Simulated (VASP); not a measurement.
# Zn3Ge2P6 (R-3m) in VASP: a series of runs

Zn3Ge2P6 is run at these levels: PBE+D3(BJ); tasks: single point, relaxation of cell and atoms.

Program: VASP 6.6.1. These are calculated values, not measurements. Logs are shortened: lines on timing, memory, paths and dates and some standing lists are left out, and cuts for length are marked.

### Step 1. The cell of the first run

It takes space group R-3m (No. 166, trigonal). The conventional cell has a = 7.599 Å, b = 7.599 Å, c = 10.298 Å, α = 90.00°, β = 90.00°, γ = 120.00°. Ge (site symmetry 3m) has 3 Zn at 2.40 Å and 6 P at 2.66 to 2.96 Å within 3.2 Å. P (site symmetry m) has 3 Zn at 2.32 to 2.42 Å and 4 P at 2.41 to 3.20 Å and 2 Ge at 2.66 to 2.96 Å within 3.2 Å. Within 3.1 Å of Zn (site symmetry 2/m) lie 6 P at 2.32 to 2.42 Å and 2 Ge at 2.40 Å.

### Step 2. Single point, PBE+D3(BJ)

The input, INCAR:

```
  PREC = Accurate
  ENCUT = 520
  EDIFF = 1E-7
  ISMEAR = 0
  SIGMA = 0.1
  LREAL = F
  LASPH = T
  NELM = 60
  ALGO = Normal
  ISIF = 2
  LWAVE = F
  LCHARG = F
  GGA = PE
  IVDW = 12
  NBANDS = 58
```

The input, KPOINTS:

```
regular mesh
0
Gamma
  3 3 3
```

The input, POSCAR:

```
Zn3Ge2P6
1.0
    3.7996961558      2.1937555984      3.4327055920
   -3.7996961558      2.1937555984      3.4327055920
    0.0000000000     -4.3875111968      3.4327055920
Ge P Zn
2 6 3
Direct
    0.2616851978      0.2616851978      0.2616851978
    0.7383148022      0.7383148022      0.7383148022
    0.7826299118      0.2595334790      0.7826299118
    0.7826299118      0.7826299118      0.2595334790
    0.2595334790      0.7826299118      0.7826299118
    0.2173700882      0.7404665210      0.2173700882
    0.7404665210      0.2173700882      0.2173700882
    0.2173700882      0.2173700882      0.7404665210
    0.0000000000      0.0000000000      0.5000000000
    0.5000000000      0.0000000000      0.0000000000
    0.0000000000      0.5000000000      0.0000000000
```

Potentials or basis: VASP PAW PBE potentials, release 64 (Ge_d, P, Zn).

Started as:

```
> cat potpaw_PBE.64/Ge_d/POTCAR potpaw_PBE.64/P/POTCAR potpaw_PBE.64/Zn/POTCAR > POTCAR
> mpirun -np 1 vasp_std > vasp.out
```

OUTCAR:

```text
PREC = Accurate
   ENCUT = 520
   EDIFF = 1E-7
   ISMEAR = 0
   LREAL = F
   LASPH = T
   NELM = 60
   ISIF = 2
   GGA = PE
   IVDW = 12
 IVDW          = 12

 ion  position               nearest neighbor table
   1  0.262  0.262  0.262-  10 2.40  11 2.40   9 2.40   7 2.66   6 2.66   8 2.66
   2  0.738  0.738  0.738-  10 2.40  11 2.40   9 2.40   5 2.66   3 2.66   4 2.66
   3  0.783  0.260  0.783-  11 2.32   8 2.41   7 2.41   9 2.42  10 2.42   2 2.66
   4  0.783  0.783  0.260-   9 2.32   7 2.41   6 2.41  10 2.42  11 2.42   2 2.66
   5  0.260  0.783  0.783-  10 2.32   8 2.41   6 2.41   9 2.42  11 2.42   2 2.66
   6  0.217  0.740  0.217-  11 2.32   4 2.41   5 2.41   9 2.42  10 2.42   1 2.66
   7  0.740  0.217  0.217-  10 2.32   4 2.41   3 2.41   9 2.42  11 2.42   1 2.66
   8  0.217  0.217  0.740-   9 2.32   5 2.41   3 2.41  10 2.42  11 2.42   1 2.66
   9  0.000  0.000  0.500-   4 2.32   8 2.32   1 2.40   2 2.40   5 2.42   6 2.42   7 2.42   3 2.42

  10  0.500  0.000  0.000-   5 2.32   7 2.32   1 2.40   2 2.40   4 2.42   8 2.42   3 2.42   6 2.42

  11  0.000  0.500  0.000-   3 2.32   6 2.32   1 2.40   2 2.40   4 2.42   8 2.42   7 2.42   5 2.42

  LATTYP: Found a trigonal (rhomboedric) cell.
 ALAT       =     5.5707918812
 COS(alpha) =     0.0695482294

  Lattice vectors:

 A1 = (   3.7996961558,   2.1937555984,   3.4327055920)
 A2 = (  -3.7996961558,   2.1937555984,   3.4327055920)
 A3 = (   0.0000000000,  -4.3875111968,   3.4327055920)

Analysis of symmetry for initial positions (statically):
=====================================================================
 Subroutine PRICEL returns:
 Original cell was already a primitive cell.

 Routine SETGRP: Setting up the symmetry group for a
 trigonal (rhombohedral) supercell.

 Subroutine GETGRP returns: Found 12 space group operations
 (whereof 12 operations were pure point group operations)
 out of a pool of 12 trial point group operations.

The static configuration has the point symmetry D_3d.

Analysis of symmetry for dynamics (positions and initial velocities):
=====================================================================
 Subroutine PRICEL returns:
 Original cell was already a primitive cell.

 Routine SETGRP: Setting up the symmetry group for a
 trigonal (rhombohedral) supercell.

 Subroutine GETGRP returns: Found 12 space group operations
 (whereof 12 operations were pure point group operations)
 out of a pool of 12 trial point group operations.

The dynamic configuration has the point symmetry D_3d.

 Subroutine INISYM returns: Found 12 space group operations
 (whereof 12 operations are pure point group operations),
 and found     1 'primitive' translations

----------------------------------------------------------------------------------------

                                     Primitive cell

  volume of cell :     171.6821

  direct lattice vectors                    reciprocal lattice vectors
     3.799696156  2.193755598  3.432705592     0.131589469  0.075973215  0.097105133
    -3.799696156  2.193755598  3.432705592    -0.131589469  0.075973215  0.097105133
     0.000000000 -4.387511197  3.432705592     0.000000000 -0.151946431  0.097105133

  length of vectors
     5.570791881  5.570791881  5.570791881     0.180325053  0.180325053  0.180325053

  position of ions in fractional coordinates (direct lattice)
     0.261685198  0.261685198  0.261685198
     0.738314802  0.738314802  0.738314802
     0.782629912  0.259533479  0.782629912
     0.782629912  0.782629912  0.259533479
     0.259533479  0.782629912  0.782629912
     0.217370088  0.740466521  0.217370088
     0.740466521  0.217370088  0.217370088
     0.217370088  0.217370088  0.740466521
     0.000000000  0.000000000  0.500000000
     0.500000000  0.000000000  0.000000000
     0.000000000  0.500000000  0.000000000

  ion indices of the primitive-cell ions
   primitive index   ion index
                 1           1
                 2           2
                 3           3
                 4           4
                 5           5
[... 48 lines left out ...]
   GGA     = PE    functional components
   LHFCALC =     F    Hartree Fock is set to
   AEXX    =    0.0000 exact exchange contribution
   IVDW    =    12    specifies the selected vdW correction
   LEPSILON=     F    determine dielectric tensor
   LRPA    =     F    only Hartree local field effects (RPA)
 non-spin polarized calculation
 Gauss-broadening in eV      SIGMA  =   0.10
  energy-cutoff  :      520.00
  volume of cell :      171.68
 maximum number of plane-waves:      4635
 NGX is ok and might be reduce to    42
   NGX = 21   NGY = 21   NGZ = 21

 number of electron      94.0000030 magnetization

 Free energy of the ion-electron system (eV)
  ---------------------------------------------------
  ext. energy  EPLUGINS =         0.00000000
  ---------------------------------------------------
  free energy    TOTEN  =       -36.77261343 eV

  energy without entropy =      -36.74794026  energy(sigma->0) =      -36.76027685

 E-fermi :   7.4094     XC(G=0): -11.1159

 val. band max:        7.3759533576   @ k =   0.3333   0.0000   0.0000
 cond. band min:       7.5581990660   @ k =  -0.3333   0.3333   0.3333
 fundamental gap:      0.1822457084
 Fermi energy:         7.4094433348

 k-point     1 :       0.0000    0.0000    0.0000
  band No.  band energies     occupation
      1     -17.6350      2.00000
      2     -17.6350      2.00000
      3     -17.6297      2.00000
      4     -17.6297      2.00000
      5     -17.6126      2.00000
      6     -17.6126      2.00000
[... 50 lines left out ...]
     57      12.4134      0.00000
     58      12.4140      0.00000

 k-point     2 :       0.3333    0.0000    0.0000
  band No.  band energies     occupation
      1     -17.6346      2.00000
      2     -17.6337      2.00000
      3     -17.6310      2.00000
      4     -17.6302      2.00000
      5     -17.6128      2.00000
      6     -17.6121      2.00000
[... 239 lines left out ...]
      2     -17.6341      2.00000
      3     -17.6308      2.00000
      4     -17.6300      2.00000
      5     -17.6122      2.00000
      6     -17.6122      2.00000
[... 50 lines left out ...]
     57      10.3971      0.00000
     58      11.7845      0.00000

------------------------ aborting loop because EDIFF is reached ----------------------------------------

 Edisp (eV)   -4.72926

 E8    (eV) :    -1.8989

  FORCE on cell =-STRESS in cart. coord.  units (eV):
  Direction    XX          YY          ZZ          XY          YZ          ZX
  --------------------------------------------------------------------------------------
  -------------------------------------------------------------------------------------
  Total      15.87564    15.87564    33.10309     0.00000     0.00000     0.00000
  in kB     148.15518   148.15518   308.92586     0.00000     0.00000     0.00000
  external pressure =      201.75 kB  Pullay stress =        0.00 kB

 VOLUME and BASIS-vectors are now :
 -----------------------------------------------------------------------------
  energy-cutoff  :      520.00
  volume of cell :      171.68
      direct lattice vectors                 reciprocal lattice vectors
     3.799696156  2.193755598  3.432705592     0.131589469  0.075973215  0.097105133
    -3.799696156  2.193755598  3.432705592    -0.131589469  0.075973215  0.097105133
     0.000000000 -4.387511197  3.432705592     0.000000000 -0.151946431  0.097105133

 POSITION                                       TOTAL-FORCE (eV/Angst)
 -----------------------------------------------------------------------------------
      0.00000      0.00000      2.69486         0.000000     -0.000000      1.347302
      0.00000      0.00000      7.60325         0.000000     -0.000000     -1.347302
      1.98761     -1.14755      6.26398        -0.459214      0.265127     -1.339215
      0.00000      2.29509      6.26398         0.000000     -0.530254     -1.339215
     -1.98761     -1.14755      6.26398         0.459214      0.265127     -1.339215
     -1.98761      1.14755      4.03414         0.459214     -0.265127      1.339215
      1.98761      1.14755      4.03414        -0.459214     -0.265127      1.339215
      0.00000     -2.29509      4.03414         0.000000      0.530254      1.339215
      0.00000     -2.19376      1.71635         0.000000     -0.000000      0.000000
      1.89985      1.09688      1.71635         0.000000     -0.000000      0.000000
     -1.89985      1.09688      1.71635         0.000000     -0.000000     -0.000000
 -----------------------------------------------------------------------------------
    total drift:                                0.000000      0.000000     -0.000000

  FREE ENERGIE OF THE ION-ELECTRON SYSTEM (eV)
  ---------------------------------------------------
  free  energy   TOTEN  =       -41.5018765696 eV

  energy  without entropy=      -41.4772033960  energy(sigma->0) =      -41.48953998
```

Run time: 66 s. Hardware: 1 thread of Intel Xeon Platinum 8375C at 2.90GHz (Ice Lake), shared host; peak memory 0.28 GiB.

Results:

* Free energy: -41.5019 eV
* Pressure: 20.2 GPa
* Largest force: 1.440 eV/Å
* Band gap on the k mesh: zero (bands 47 and 48 overlap by 0.56 eV)
* Dispersion energy per atom: -0.430 eV

Forces in eV/Å, atoms in the order of the input:
```
Ge   0.000  0.000  1.347
Ge   0.000  0.000 -1.347
P   -0.459  0.265 -1.339
P    0.000 -0.530 -1.339
P    0.459  0.265 -1.339
P    0.459 -0.265  1.339
P   -0.459 -0.265  1.339
P    0.000  0.530  1.339
Zn   0.000  0.000  0.000
Zn   0.000  0.000  0.000
Zn   0.000  0.000  0.000
```

Levels at points of the mesh, in eV from the Fermi level:
```
           k point  band 44  band 45  band 46  band 47  band 48  band 49  band 50  band 51
(0.00, 0.00, 0.00)    -2.02    -2.02    -0.16    -0.08    -0.08     0.28     1.92     1.92
```

Caveat: the k points lie up to 0.38 Å⁻¹ apart, too coarse for converged energies and pressures of a metal; forces of over 1 eV/Å act on the atoms, so gaps and moduli don't describe the material at rest.

### Step 3. Single point, PBE+D3(BJ)

This run uses another cell than the first one, of 18.03 Å³/atom.

The input, INCAR:

```
ALGO     = Normal         # electronic algorithm
EDIFF    = 1E-7           # SCF threshold, eV
ENCUT    = 520            # plane-wave cutoff, eV
GGA      = PE             # functional
ISIF     = 2              # what is computed and relaxed
ISMEAR   = 0              # smearing method
IVDW     = 12             # dispersion correction
LASPH    = True           # aspherical terms in the spheres
LCHARG   = True           # write CHGCAR
LELF     = True           # ELF
LREAL    = False          # projectors in reciprocal space
LVHAR    = True         
LWAVE    = False          # write WAVECAR
NBANDS   = 58             # bands
NELM     = 100            # most SCF steps
PREC     = Accurate       # precision mode
SIGMA    = 0.1            # smearing width, eV
```

The input, KPOINTS:

```
k-points
0
Gamma
  3 3 3
```

The input, POSCAR:

```
Zn3Ge2P6
1.0
    3.4075520222      1.9673510773      4.9298303081
   -3.4075520222      1.9673510773      4.9298303081
    0.0000000000     -3.9347021546      4.9298303081
Ge P Zn
2 6 3
Direct
    0.2978753769      0.2978753769      0.2978753769
    0.7021246231      0.7021246231      0.7021246231
    0.7990177591      0.2642633646      0.7990177591
    0.7990177591      0.7990177591      0.2642633646
    0.2642633646      0.7990177591      0.7990177591
    0.2009822409      0.7357366354      0.2009822409
    0.7357366354      0.2009822409      0.2009822409
    0.2009822409      0.2009822409      0.7357366354
    0.0000000000      0.0000000000      0.5000000000
    0.5000000000      0.0000000000      0.0000000000
    0.0000000000      0.5000000000      0.0000000000
```

Potentials or basis: VASP PAW PBE potentials, release 64 (Ge_d, P, Zn).

Started as:

```
> cat potpaw_PBE.64/Ge_d/POTCAR potpaw_PBE.64/P/POTCAR potpaw_PBE.64/Zn/POTCAR > POTCAR
> mpirun -np 1 vasp_std > vasp.out
```

Run time: 95 s. Hardware: 1 thread of Intel Xeon Platinum 8375C at 2.90GHz (Ice Lake), shared host; peak memory 0.33 GiB.

The run converged. Its results:

```
Free energy                : -47.1289 eV
Pressure                   : 0.0 GPa
Largest force              : 0.041 eV/Å
Band gap on the k mesh     : zero (bands 47 and 48 overlap by 0.84 eV)
Dispersion energy per atom : -0.369 eV
```

Forces on the atoms (eV/Å):
```
Ge   0.000  0.000  0.005
Ge   0.000  0.000 -0.005
P    0.012 -0.007  0.039
P    0.000  0.014  0.039
P   -0.012 -0.007  0.039
P   -0.012  0.007 -0.039
P    0.012  0.007 -0.039
P    0.000 -0.014 -0.039
Zn   0.000  0.000  0.000
Zn   0.000  0.000  0.000
Zn   0.000  0.000  0.000
```

Stress tensor (GPa, compression positive):
```
-0.09  0.00  0.00
 0.00 -0.09  0.00
 0.00  0.00  0.12
```

Levels at points of the mesh, in eV from the Fermi level:
| k point | band 45 | band 46 | band 47 | band 48 | band 49 | band 50 |
| --- | --- | --- | --- | --- | --- | --- |
| (0.00, 0.00, 0.00) | -1.25 | 0.44 | 0.66 | 0.66 | 0.76 | 0.76 |

Caveat: the k points lie up to 0.38 Å⁻¹ apart, too coarse for converged energies and pressures of a metal.

### Step 4. Relaxation of cell and atoms, PBE+D3(BJ)

The input, INCAR:

```
ALGO = Normal ; EDIFF = 1E-6
EDIFFG = -0.0325 ; ENCUT = 600
GGA = PE ; IBRION = 2
ISIF = 3 ; ISMEAR = 0
IVDW = 12 ; LASPH = T
LCHARG = F ; LREAL = F
LWAVE = F ; NELM = 80
NSW = 90 ; PREC = Accurate
SIGMA = 0.1
```

KPOINTS is that of step 3.

The input, POSCAR:

```
Zn3Ge2P6
1.0
    3.7996961558      2.1937555984      3.4327055920
   -3.7996961558      2.1937555984      3.4327055920
    0.0000000000     -4.3875111968      3.4327055920
Ge P Zn
2 6 3
Direct
    0.2616851978      0.2616851978      0.2616851978
    0.7383148022      0.7383148022      0.7383148022
    0.7826299118      0.2595334790      0.7826299118
    0.7826299118      0.7826299118      0.2595334790
    0.2595334790      0.7826299118      0.7826299118
    0.2173700882      0.7404665210      0.2173700882
    0.7404665210      0.2173700882      0.2173700882
    0.2173700882      0.2173700882      0.7404665210
    0.0000000000      0.0000000000      0.5000000000
    0.5000000000      0.0000000000      0.0000000000
    0.0000000000      0.5000000000      0.0000000000
```

Started as:

```
> cat potpaw_PBE.64/Ge_d/POTCAR potpaw_PBE.64/P/POTCAR potpaw_PBE.64/Zn/POTCAR > POTCAR
> mpirun -np 1 vasp_std > vasp.out
```

Wall time 31 min (1 thread of Intel Xeon Platinum 8375C at 2.90GHz (Ice Lake), shared host); peak memory 0.38 GiB.

It converged, with:

```yaml
Free_energy: -47.0902 eV
Relaxed_volume: 18.03 Å³/atom
Relaxed_cell: a = 6.309 Å, b = 6.309 Å, c = 6.309 Å, α = 65.39°, β = 65.39°, γ = 65.39°
Space_group_after_relaxing_to_0.1_Å: R-3m (No. 166)
Energy_gained_by_relaxing: 508.0 meV/atom
Ionic_steps: 28
Pressure_after_relaxing: -0.1 GPa
Largest_force_after_relaxing: 0.027 eV/Å
Band_gap_on_the_k_mesh: zero (bands 47 and 48 overlap by 0.85 eV)
Dispersion_energy_per_atom: -0.369 eV
```

Forces in eV/Å, atoms in the order of the input:
```
Ge   0.000  0.000 -0.014
Ge   0.000  0.000  0.014
P   -0.013  0.007  0.022
P    0.000 -0.015  0.022
P    0.013  0.007  0.022
P    0.013 -0.007 -0.022
P   -0.013 -0.007 -0.022
P    0.000  0.015 -0.022
Zn   0.000  0.000  0.000
Zn   0.000  0.000  0.000
Zn   0.000  0.000  0.000
```

Stress tensor (GPa, compression positive):
```
-0.05  0.00  0.00
 0.00 -0.05  0.00
 0.00  0.00 -0.12
```

The path:
| step | energy change (eV) | largest force (eV/Å) | pressure (GPa) | volume (Å³) |
| --- | --- | --- | --- | --- |
| 1 | 0.0000 | 1.4409 | 20.17 | 171.68 |
| 2 | -1.7605 | 0.5922 | -7.55 | 224.91 |
| 3 | -2.2901 | 0.6501 | -1.37 | 204.76 |
| 4 | -2.4770 | 0.8026 | -1.01 | 202.19 |
| 5 | -2.6927 | 1.2647 | 0.17 | 196.50 |
| 6 | -2.7147 | 1.5412 | 0.88 | 194.06 |
| 7 | -2.8493 | 1.5748 | 0.87 | 193.52 |
| 8 | -3.3266 | 1.5352 | 1.07 | 191.74 |
| 9 | -4.3372 | 0.8762 | 2.63 | 187.43 |
| 10 | -1.9052 | 2.8920 | 17.01 | 176.10 |
| 11 | -4.4830 | 0.8617 | 4.28 | 185.55 |
| 12 | -4.6529 | 0.9024 | 2.88 | 189.12 |
| 13 | -4.6803 | 1.0854 | 2.08 | 191.91 |
| 14 | -4.8426 | 0.8864 | 0.63 | 194.88 |
| 15 | -5.0243 | 0.5596 | -2.22 | 202.30 |
| 16 | -5.1514 | 0.5060 | -0.96 | 199.35 |
| 17 | -5.2175 | 0.6146 | 2.14 | 193.88 |
| 18 | -5.2278 | 0.5808 | 1.12 | 195.51 |
| 19 | -5.3039 | 0.5225 | 0.83 | 196.59 |
| 20 | -5.4402 | 0.4513 | 0.29 | 199.75 |
| 21 | -5.4522 | 0.5821 | 0.16 | 201.12 |
| 22 | -5.5398 | 0.2037 | -1.54 | 203.17 |
| 23 | -5.5412 | 0.2105 | -1.80 | 203.50 |
| 24 | -5.5815 | 0.1404 | 0.23 | 197.35 |
| 25 | -5.5842 | 0.1046 | -0.23 | 198.56 |
| 26 | -5.5872 | 0.0701 | 0.19 | 197.91 |
| 27 | -5.5872 | 0.0729 | 0.14 | 197.95 |
| 28 | -5.5877 | 0.0268 | -0.07 | 198.37 |

Final structure:
```cif
data_structure
_symmetry_space_group_name_H-M 'P 1'
_symmetry_Int_Tables_number 1
_cell_length_a 6.3085
_cell_length_b 6.3085
_cell_length_c 6.3085
_cell_angle_alpha 65.395
_cell_angle_beta 65.395
_cell_angle_gamma 65.395
_cell_volume 198.37
loop_
_atom_site_label
_atom_site_type_symbol
_atom_site_fract_x
_atom_site_fract_y
_atom_site_fract_z
_atom_site_occupancy
Ge1 Ge 0.29830 0.29830 0.29830 1
Ge2 Ge 0.70170 0.70170 0.70170 1
P1 P 0.79928 0.26365 0.79928 1
P2 P 0.79928 0.79928 0.26365 1
P3 P 0.26365 0.79928 0.79928 1
P4 P 0.20072 0.73635 0.20072 1
P5 P 0.73635 0.20072 0.20072 1
P6 P 0.20072 0.20072 0.73635 1
Zn1 Zn 0.00000 0.00000 0.50000 1
Zn2 Zn 0.50000 0.00000 0.00000 1
Zn3 Zn 0.00000 0.50000 0.00000 1
```

Levels at points of the mesh, in eV from the Fermi level:
```tsv
k point	band 43	band 44	band 45	band 46	band 47	band 48	band 49	band 50	band 51	band 52
(0.00, 0.00, 0.00)	-3.26	-1.26	-1.26	0.41	0.64	0.64	0.76	0.76	1.30	1.30
```

Caveat: the k points lie up to 0.38 Å⁻¹ apart in the final cell, too coarse for converged energies and pressures of a metal; the volume moved by over 15 % at a fixed basis, so the end points are rough.

### Step 5. Overview

```tsv
task	cell	cutoff (eV)	gap on the mesh (eV)	pressure (GPa)	largest force (eV/Å)
single point	a = 5.571 Å, angles 86.0°, 11 atoms, atomic positions A	520	none	20.2	1.44
single point	a = 6.308 Å, angles 65.4°, 11 atoms, atomic positions B	520	none	0.0	0.04
relaxation of cell and atoms	relaxed from a = 5.571 Å, angles 86.0°, 11 atoms, atomic positions A	600	none	-0.1	0.03
```

Alike in all rows: level PBE+D3(BJ); potentials or basis VASP PAW PBE potentials, release 64 (Ge_d, P, Zn); no spin polarisation; k mesh 3 × 3 × 3; smearing gaussian 0.1 eV.

Caveats: all runs use coarse meshes; forces of over 1 eV/Å act on the atoms, so gaps and moduli don't describe the material at rest (at least some runs); the volume moved by over 15 % at a fixed basis, so the end points are rough (at least some runs).

Absolute energies hang on the potentials; compare differences alone.

The gap in the log of VASP goes by the Fermi energy; the results here count the filled bands.